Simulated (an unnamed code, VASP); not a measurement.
Two plane-wave programs on HfAl3N

Contents of INCAR:

```
PREC = Accurate
ENCUT = 600
EDIFF = 1E-7
ISMEAR = 0
SIGMA = 0.1
LREAL = F
LASPH = T
NELM = 100
ALGO = Normal
ISIF = 3
LWAVE = F
LCHARG = F
GGA = PE
IBRION = 2
NSW = 90
EDIFFG = -0.04
```

KPOINTS

```
regular mesh
0
Gamma
  4 4 4
```

File POSCAR:

```
HfAl3N
1.0
    4.4218949100      0.0000000000      0.0000000000
    0.0000000000      4.4218949100      0.0000000000
    0.0000000000      0.0000000000      4.4218949100
Hf Al N
1 3 1
Direct
    0.5000000000      0.5000000000      0.5000000000
    0.5000000000      0.0000000000      0.0000000000
    0.0000000000      0.5000000000      0.0000000000
    0.0000000000      0.0000000000      0.5000000000
    0.0000000000      0.0000000000      0.0000000000
```

Input for the unnamed code:

```yaml
crystal:
  lattice:
    - [4.42189491, 0.0, 0.0]
    - [0.0, 4.42189491, 0.0]
    - [0.0, 0.0, 4.42189491]
  atoms:
    - { symbol: Hf, position: [0.5, 0.5, 0.5] }
    - { symbol: Al, position: [0.5, 0.0, 0.0] }
    - { symbol: Al, position: [0.0, 0.5, 0.0] }
    - { symbol: Al, position: [0.0, 0.0, 0.5] }
    - { symbol: "N", position: [0.0, 0.0, 0.0] }
basis:
  ecutwfc: 420
kpoints:
  mp_grid: { grid: [4, 4, 4] }
hamiltonian:
  xc: pbe
scf:
  occupations: { method: gaussian, width: 0.1 }
  lower_state_search: "off"
output:
  forces: true
  stress: true
  eigenvalues: true
relax:
  adjacent_minimum: "off"
  f_tol: 0.04
  max_steps: 70
  cell: { stress_tol: 0.4 }
```

Alike in both runs: task relaxation of cell and atoms; functional PBE; k mesh 4 × 4 × 4; occupations gaussian, width 0.1 eV; no spin polarisation.

|  | VASP | unnamed code |
| --- | --- | --- |
| version | VASP 6.6.1 | unnamed code |
| potentials or method | VASP PAW PBE potentials, release 64 (Hf_pv, Al, N), cutoff 600 eV | scalar-relativistic, plane waves, PAW |
| valence electrons in the cell | 24 | 40 |

```csv
,VASP,unnamed code,unnamed code less VASP
"gap on the k mesh at the Fermi level, each at its own relaxed structure (eV)",none,none,-
relaxed volume (Å³/atom),14.63,14.63,+0.005
relaxed cell length with the largest relative difference (Å),4.182,4.182,+0.0005
```

A gap of «none» marks a metal or a gap that the smearing closes. VASP's potentials hold 24 valence electrons a cell and the unnamed code's 40, so a difference there can come from the potentials and not from the codes.

Neither program's run includes spin-orbit coupling. Noted on VASP's run: the volume moved by over 15 %.

Time and hardware:

- unnamed code: 15 s of wall time on 1 thread of an Intel Xeon at 2.7 GHz, started by `dft run input.yaml --threads 1 --pin off --max-ram 2560MiB --backend cpu --events-out ev --progress --plain --runs-dir out`.

Each run was timed once on a shared host, so it is rough. The unnamed code's time covers its whole relaxation, of 5 steps. The unnamed code was a development build.
